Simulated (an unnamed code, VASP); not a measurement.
TiO: VASP beside the unnamed code

The input POSCAR:

```
TiO
1.0
    2.8516080131      0.0000000000      0.0000000000
   -1.4258040066      2.4695649810      0.0000000000
    0.0000000000      0.0000000000      5.5675030000
Ti O
2 2
Direct
    0.3333333333      0.6666666667      0.2500000000
    0.6666666667      0.3333333333      0.7500000000
    0.0000000000      0.0000000000      0.0000000000
    0.0000000000      0.0000000000      0.5000000000
```

The input INCAR.step1:

```
ALGO = Normal
EDIFF = 1E-4
ENCUT = 520
GGA = PE
ISMEAR = -1
LASPH = T
LCHARG = F
LREAL = F
LWAVE = T
NBANDS = 26
NELM = 80
PREC = Accurate
SIGMA = 0.05
```

The input INCAR.step2:

```
ALGO = Normal
EDIFF = 1E-6
ENCUT = 520
ISIF = 2
ISMEAR = -1
ISTART = 1
LASPH = T
LCHARG = F
LMIXTAU = T
LREAL = F
LWAVE = F
METAGGA = R2SCAN
NBANDS = 26
NELM = 80
PREC = Accurate
SIGMA = 0.05
```

The input KPOINTS:

```
k-points
0
Gamma
  18 18 8
```

Input for the unnamed code:

```yaml
crystal:
  lattice:
    - [2.8516080131, 0.0, 0.0]
    - [-1.4258040066, 2.469564981, 0.0]
    - [0.0, 0.0, 5.567503]
  atoms:
    - { symbol: Ti, position: [0.3333333333, 0.6666666667, 0.25] }
    - { symbol: Ti, position: [0.6666666667, 0.3333333333, 0.75] }
    - { symbol: O, position: [0.0, 0.0, 0.0] }
    - { symbol: O, position: [0.0, 0.0, 0.5] }
basis:
  ecutwfc: 500
kpoints:
  mp_grid: { grid: [18, 18, 8] }
hamiltonian:
  xc: r2scan
scf:
  occupations: { method: fermi_dirac, width: 0.05 }
output:
  forces: true
  stress: true
  eigenvalues: true
```

Alike in both runs: task single point; functional r2SCAN; k mesh 18 × 18 × 8; occupations fermi-dirac, width 0.05 eV; no spin polarisation.

|  | VASP | unnamed code |
| --- | --- | --- |
| version | VASP 6.6.1 | unnamed code |
| potentials or method | VASP PAW PBE potentials, release 64 (Ti_sv, O) | scalar-relativistic, plane waves, PAW |
| plane-wave cutoff (eV) | 520 | 500 |
| valence electrons in the cell | 36 | 36 |

```tsv
	VASP	unnamed code	unnamed code less VASP
gap on the k mesh at the Fermi level (eV)	none	none	-
pressure (GPa)	-3.6	-5.3	-1.70
traceless stress, the component that is largest in VASP (GPa)	1.04	0.78	-0.261
```

VASP's potentials were made for PBE, not for r2SCAN. A gap of «none» marks a metal or a gap that the smearing closes.

Time and hardware:

- unnamed code: 40 s of wall time on 1 thread of an Intel Xeon at 2.5 GHz (Skylake/Cascade Lake), started by `dft run input.yaml --threads 1 --pin off --max-ram 2560MiB --backend cpu --events-out ev --progress --plain --runs-dir out`.

Each run was timed once on a host shared with other jobs, which can slow it. A run may also have computed things that aren't shown. The unnamed code was a development build.
